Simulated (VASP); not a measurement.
# MoS2 in VASP: single point with PBEsol+D4

Aim: the single point of MoS2 with PBEsol+D4.

Program: VASP 6.6.1. These are calculated values, not measurements. Logs are shortened: lines on timing, memory, paths and dates and some standing lists are left out, and cuts for length are marked.

## Step 1: The cell of the first run

The cell holds a sheet with vacuum, 3 atoms: a = 3.125 Å, b = 3.125 Å, c = 30.040 Å, α = 90.00°, β = 90.00°, γ = 120.00°.

## Step 2: Single point, PBEsol+D4

File INCAR:

```
  PREC = Accurate
  ENCUT = 400
  EDIFF = 1E-6
  ISMEAR = 0
  SIGMA = 0.03
  LREAL = F
  LASPH = T
  NELM = 120
  ALGO = Normal
  ISIF = 2
  LWAVE = F
  LCHARG = F
  LDIPOL = T
  IDIPOL = 3
  DIPOL = 0.5 0.5 0.285
  GGA = PS
  IVDW = 13
  NBANDS = 20
  GGA_COMPAT = F
  NELMDL = -8
```

File KPOINTS:

```
regular mesh
0
Gamma
  12 12 1
```

File POSCAR:

```
MoS2
1.0
    3.1251709143      0.0000000000      0.0000000000
   -1.5625854571      2.7064774029      0.0000000000
    0.0000000000      0.0000000000     30.0399999981
S Mo
2 1
Direct
    0.6666666667      0.3333333333      0.2329752569
    0.6666666667      0.3333333333      0.3369315341
    0.3333333333      0.6666666667      0.2849533955
```

Potentials or basis: VASP PAW PBE potentials, release 64 (S, Mo_sv).

The run is started by

```
$ cat potpaw_PBE.64/S/POTCAR potpaw_PBE.64/Mo_sv/POTCAR > POTCAR
$ mpirun -np 1 vasp_std > vasp.out
```

OUTCAR:

```text
PREC = Accurate
   ENCUT = 400
   EDIFF = 1E-6
   ISMEAR = 0
   LREAL = F
   LASPH = T
   NELM = 120
   ISIF = 2
   GGA = PS
   IVDW = 13
   NELMDL = -8

 ion  position               nearest neighbor table
   1  0.667  0.333  0.233-   3 2.39   3 2.39   3 2.39
   2  0.667  0.333  0.337-   3 2.39   3 2.39   3 2.39
   3  0.333  0.667  0.285-   1 2.39   2 2.39   1 2.39   2 2.39   1 2.39   2 2.39

  LATTYP: Found a hexagonal cell.
 ALAT       =     3.1251709143
 C/A-ratio  =     9.6122742794

  Lattice vectors:

 A1 = (   3.1251709143,   0.0000000000,   0.0000000000)
 A2 = (  -1.5625854571,   2.7064774029,   0.0000000000)
 A3 = (   0.0000000000,   0.0000000000,  30.0399999981)

Analysis of symmetry for initial positions (statically):
=====================================================================
 Subroutine PRICEL returns:
 Original cell was already a primitive cell.

 Routine SETGRP: Setting up the symmetry group for a
 hexagonal supercell.

 Subroutine GETGRP returns: Found 12 space group operations
 (whereof  6 operations were pure point group operations)
 out of a pool of 24 trial point group operations.

The static configuration has the point symmetry C_3v.
 The point group associated with its full space group is D_3h.

Analysis of symmetry for dynamics (positions and initial velocities):
=====================================================================
 Subroutine PRICEL returns:
 Original cell was already a primitive cell.

 Routine SETGRP: Setting up the symmetry group for a
 hexagonal supercell.

 Subroutine GETGRP returns: Found 12 space group operations
 (whereof  6 operations were pure point group operations)
 out of a pool of 24 trial point group operations.

The dynamic configuration has the point symmetry C_3v.
 The point group associated with its full space group is D_3h.

 Subroutine INISYM returns: Found 12 space group operations
 (whereof  6 operations are pure point group operations),
 and found     1 'primitive' translations

----------------------------------------------------------------------------------------

                                     Primitive cell

  volume of cell :     254.0845

  direct lattice vectors                    reciprocal lattice vectors
     3.125170914  0.000000000  0.000000000     0.319982499  0.184741982  0.000000000
    -1.562585457  2.706477403  0.000000000     0.000000000  0.369483964  0.000000000
     0.000000000  0.000000000 30.039999998     0.000000000  0.000000000  0.033288948

  length of vectors
     3.125170914  3.125170914 30.039999998     0.369483964  0.369483964  0.033288948

  position of ions in fractional coordinates (direct lattice)
     0.666666667  0.333333333  0.232975257
     0.666666667  0.333333333  0.336931534
     0.333333333  0.666666667  0.284953395

  ion indices of the primitive-cell ions
   primitive index   ion index
                 1           1
                 2           2
                 3           3

----------------------------------------------------------------------------------------

 KPOINTS: regular mesh

Automatic generation of k-mesh.
 Grid dimensions read from file:
 generate k-points for:   12   12    1

 Generating k-lattice:

  Cartesian coordinates                     Fractional coordinates (reciprocal lattice)
     0.026665208  0.015395165  0.000000000     0.083333333  0.000000000  0.000000000
     0.000000000  0.030790330  0.000000000     0.000000000  0.083333333  0.000000000
     0.000000000  0.000000000  0.033288948     0.000000000  0.000000000  1.000000000

  Length of vectors
     0.030790330  0.030790330  0.033288948

  Shift w.r.t. Gamma in fractional coordinates (k-lattice)
     0.000000000  0.000000000  0.000000000

 Subroutine IBZKPT returns following result:
 ===========================================

 Found     19 irreducible k-points:

 Following reciprocal coordinates:
            Coordinates               Weight
  0.000000  0.000000  0.000000      1.000000
  0.083333  0.000000  0.000000      6.000000
  0.166667  0.000000  0.000000      6.000000
  0.250000  0.000000  0.000000      6.000000
  0.333333  0.000000  0.000000      6.000000
  0.416667  0.000000  0.000000      6.000000
[... 11 lines left out ...]
  0.333333  0.250000  0.000000     12.000000
  0.333333  0.333333  0.000000      2.000000
   k-points           NKPTS =     19   k-points in BZ     NKDIM =     19   number of bands    NBANDS=     20
   number of dos      NEDOS =    301   number of ions     NIONS =      3
   total plane-waves  NPLWV =  78400
   dimension x,y,z NGX =    20 NGY =   20 NGZ =  196
   dimension x,y,z NGXF=    40 NGYF=   40 NGZF=  392
   ions per type =               2   1
   NGX,Y,Z   is equivalent  to a cutoff of  10.64, 10.64, 10.85 a.u.
   NGXF,Y,Z  is equivalent  to a cutoff of  21.28, 21.28, 21.69 a.u.
 SYSTEM =  unknown system
   PREC   = accura    normal or accurate (medium, high low for compatibility)
   ISTART =      0    job   : 0-new  1-cont  2-samecut
   ICHARG =      2    charge: 1-file 2-atom 10-const
   ISPIN  =      1    spin polarized calculation?
   LNONCOLLINEAR =      F non collinear calculations
   LSORBIT =      F    spin-orbit coupling
   LASPH  =      T    aspherical Exc in radial PAW
   ENCUT  =  400.0 eV  29.40 Ry    5.42 a.u.   5.10  5.10 48.99*2*pi/ulx,y,z
   NELM   =    120;   NELMIN=  2; NELMDL= -8     # of ELM steps
   EDIFF  = 0.1E-05   stopping-criterion for ELM
   LREAL  =      F    real-space projection
   EDIFFG = 0.1E-04   stopping-criterion for IOM
   NSW    =      0    number of steps for IOM
   IBRION =     -1    ionic relax: 0-MD 1-quasi-New 2-CG
   NFREE  =      0    steps in history (QN), initial steepest desc. (CG)
   ISIF   =      2    stress and relaxation
   ISYM   =      2    0-nonsym 1-usesym 2-fastsym
   POTIM  = 0.5000    time-step for ionic-motion
   TEBEG  =    0.0;   TEEND  =   0.0 temperature during run
   PSTRESS=    0.0 pullay stress
   NELECT =      26.0000    total number of electrons
   NUPDOWN=      -1.0000    fix difference up-down
   EMIN   =  10.00;   EMAX   =-10.00  energy-range for DOS
   EFERMI =   0.00;   METHOD = LEGACY
   ISMEAR =     0;   SIGMA  =   0.03  broadening in eV -4-tet -1-fermi 0-gaus
   EFERMI_NEDOS =   21; number of points for ismear=-14 and -15
   IALGO  =     38    algorithm
   IMIX   =      4    mixing-type and parameters
     AMIX     =   0.40;   BMIX     =  1.00
     AMIX_MAG =   1.60;   BMIX_MAG =  1.00
  volume/ion in A,a.u.               =      84.69       571.55
  Fermi-wavevector in a.u.,A,eV,Ry     =   0.765726  1.447012  7.977584  0.586336
  Thomas-Fermi vector in A             =   1.865909
   LORBIT       =      0    0 simple, 1 ext, 2 COOP (PROOUT), +10 PAW based schemes
   GGA     = PS    functional components
   LHFCALC =     F    Hartree Fock is set to
   AEXX    =    0.0000 exact exchange contribution
   IVDW    =    13    specifies the selected vdW correction
   LEPSILON=     F    determine dielectric tensor
   LRPA    =     F    only Hartree local field effects (RPA)
 non-spin polarized calculation
 Gauss-broadening in eV      SIGMA  =   0.03
  energy-cutoff  :      400.00
  volume of cell :      254.08
 maximum number of plane-waves:      4651
   NGX = 11   NGY = 11   NGZ = 97

 dipolmoment           0.000000      0.000000     -0.000006 electrons x Angstroem

 number of electron      26.0000004 magnetization

 dipolmoment           0.000000      0.000000      0.000004 electrons x Angstroem

 Free energy of the ion-electron system (eV)
  ---------------------------------------------------
  ext. energy  EPLUGINS =         0.00000000
  ---------------------------------------------------
  free energy    TOTEN  =       -23.42034843 eV

  energy without entropy =      -23.42034843  energy(sigma->0) =      -23.42034843

 E-fermi :  -2.9198     XC(G=0):  -2.6143

 val. band max:       -3.2513907877   @ k =   0.3333   0.3333   0.0000
 cond. band min:      -1.3835506385   @ k =   0.3333   0.3333   0.0000
 fundamental gap:      1.8678401492
 Fermi energy:        -2.9198079493

 k-point     1 :       0.0000    0.0000    0.0000
  band No.  band energies     occupation
      1     -63.9343      2.00000
      2     -38.1618      2.00000
      3     -37.8768      2.00000
      4     -37.8768      2.00000
      5     -17.5289      2.00000
      6     -16.1675      2.00000
[... 12 lines left out ...]
     19       2.3675      0.00000
     20       2.7301      0.00000

 k-point     2 :       0.0833    0.0000    0.0000
  band No.  band energies     occupation
      1     -63.9311      2.00000
      2     -38.1555      2.00000
      3     -37.9081      2.00000
      4     -37.8838      2.00000
      5     -17.4167      2.00000
      6     -16.1213      2.00000
[... 12 lines left out ...]
     19       2.5089      0.00000
     20       2.8807      0.00000

 k-point     3 :       0.1667    0.0000    0.0000
  band No.  band energies     occupation
      1     -63.9222      2.00000
      2     -38.1385      2.00000
      3     -37.9933      2.00000
      4     -37.9031      2.00000
      5     -17.0973      2.00000
      6     -15.9898      2.00000
[... 12 lines left out ...]
     19       2.9227      0.00000
     20       3.3085      0.00000

 k-point     4 :       0.2500    0.0000    0.0000
  band No.  band energies     occupation
      1     -63.9101      2.00000
      2     -38.1151      2.00000
      3     -38.1081      2.00000
      4     -37.9294      2.00000
      5     -16.6223      2.00000
      6     -15.7957      2.00000
[... 314 lines left out ...]
 k-point    18 :       0.3333    0.2500    0.0000
  band No.  band energies     occupation
      1     -63.8813      2.00000
      2     -38.2536      2.00000
      3     -38.1143      2.00000
      4     -38.0597      2.00000
      5     -15.2291      2.00000
      6     -15.2001      2.00000
[... 12 lines left out ...]
     19       5.0638      0.00000
     20       6.1381      0.00000

 k-point    19 :       0.3333    0.3333    0.0000
  band No.  band energies     occupation
      1     -63.8797      2.00000
      2     -38.2193      2.00000
      3     -38.1677      2.00000
      4     -38.0566      2.00000
      5     -15.1526      2.00000
      6     -15.1391      2.00000
[... 12 lines left out ...]
     19       4.3748      0.00000
     20       6.4298      0.00000

------------------------ aborting loop because EDIFF is reached ----------------------------------------

 vacuum level on the upper side and lower side of the slab       (xc-potential included)        -0.007        -0.008

  DFT-D4 for vdW energy calculation

  Edisp (eV):   -0.51427

  FORCE on cell =-STRESS in cart. coord.  units (eV):
  Direction    XX          YY          ZZ          XY          YZ          ZX
  --------------------------------------------------------------------------------------
  -------------------------------------------------------------------------------------
  Total      -0.09173    -0.09173    -0.11124    -0.00000     0.00000    -0.00000
  in kB      -0.57841    -0.57841    -0.70143    -0.00000     0.00000    -0.00000
  external pressure =       -0.62 kB  Pullay stress =        0.00 kB

 VOLUME and BASIS-vectors are now :
 -----------------------------------------------------------------------------
  energy-cutoff  :      400.00
  volume of cell :      254.08
      direct lattice vectors                 reciprocal lattice vectors
     3.125170914  0.000000000  0.000000000     0.319982499  0.184741982  0.000000000
    -1.562585457  2.706477403  0.000000000     0.000000000  0.369483964  0.000000000
     0.000000000  0.000000000 30.039999998     0.000000000  0.000000000  0.033288948

 POSITION                                       TOTAL-FORCE (eV/Angst)
 -----------------------------------------------------------------------------------
      1.56259      0.90216      6.99858        -0.000000      0.000000      0.002068
      1.56259      0.90216     10.12142         0.000000      0.000000     -0.002068
     -0.00000      1.80432      8.56000         0.000000     -0.000000      0.000000
 -----------------------------------------------------------------------------------
    total drift:                                0.000001     -0.000000      0.000059

  FREE ENERGIE OF THE ION-ELECTRON SYSTEM (eV)
  ---------------------------------------------------
  free  energy   TOTEN  =       -23.9346205953 eV

  energy  without entropy=      -23.9346205953  energy(sigma->0) =      -23.93462060

 vacuum level on the upper side and lower side of the slab         2.661         2.661
```

Wall time 88 s (1 thread of Intel Xeon 8481C, shared host); peak memory 0.29 GiB.

What came out:

| Property | Result |
| --- | --- |
| Free energy | -23.9346 eV |
| Band gap on the k mesh | 1.87 eV |
| Dispersion energy per atom | -0.171 eV |

Forces on the atoms (eV/Å):
```
S    0.000  0.000  0.002
S    0.000  0.000 -0.002
Mo   0.000  0.000  0.000
```

Levels at points of the mesh, in eV from the valence-band top:
| k point | band 9 | band 10 | band 11 | band 12 | band 13 | band 14 | band 15 | band 16 | band 17 | band 18 |
| --- | --- | --- | --- | --- | --- | --- | --- | --- | --- | --- |
| (0.00, 0.00, 0.00) | -2.60 | -1.91 | -1.43 | -1.43 | -0.14 | 2.94 | 2.94 | 3.20 | 3.20 | 5.51 |
| (0.50, 0.00, 0.00) | -4.21 | -3.20 | -1.98 | -0.85 | -0.67 | 2.47 | 2.96 | 3.98 | 4.52 | 6.24 |

Caveat: the PAW data sets were made with another functional, which shifts forces and pressure a little.
